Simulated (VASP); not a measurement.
PbS2:

```
Pb S
1.0
     0.00000    3.36521    3.36521
     3.36521    0.00000    3.36521
     3.36521    3.36521    0.00000
Pb S
1 2
Direct
  0.00000 0.00000 0.00000
  0.25000 0.25000 0.25000
  0.75000 0.75000 0.75000
```

Base run:

* Program: VASP 6.6.1
* Functional: r2SCAN
* Potentials or basis: VASP PAW PBE potentials, release 64 (Pb_d, S)
* Cutoff: 550 eV
* k mesh: 6 × 6 × 6
* Occupations: fermi-dirac, width 0.02 eV
* Spin: no spin polarisation

Its results: band gap on the k mesh zero (bands 13 and 14 overlap by 1.32 eV); pressure 0.1 GPa.

**Question.** The run is repeated on the same cell with these changes: functional from r2SCAN to PBE; cutoff from 550 eV to 500 eV. What comes out?

**Answer.** Band gap on the k mesh zero (bands 13 and 14 overlap by 1.29 eV); pressure 1.3 GPa.

Caveats: spin-orbit coupling is left out, which moves the levels of the heavy elements; the PAW data sets were made with another functional, which shifts forces and pressure a little (at least some runs).

Wall-clock times with 3 atoms in the input: PBE single point, 10 s; r2SCAN single point, 43 s. They ran on one MPI rank of Intel Xeon 6975P-C (Granite Rapids). The times give a sense of scale, and aren't a controlled comparison. The hosts were shared with other jobs, which can slow a run.
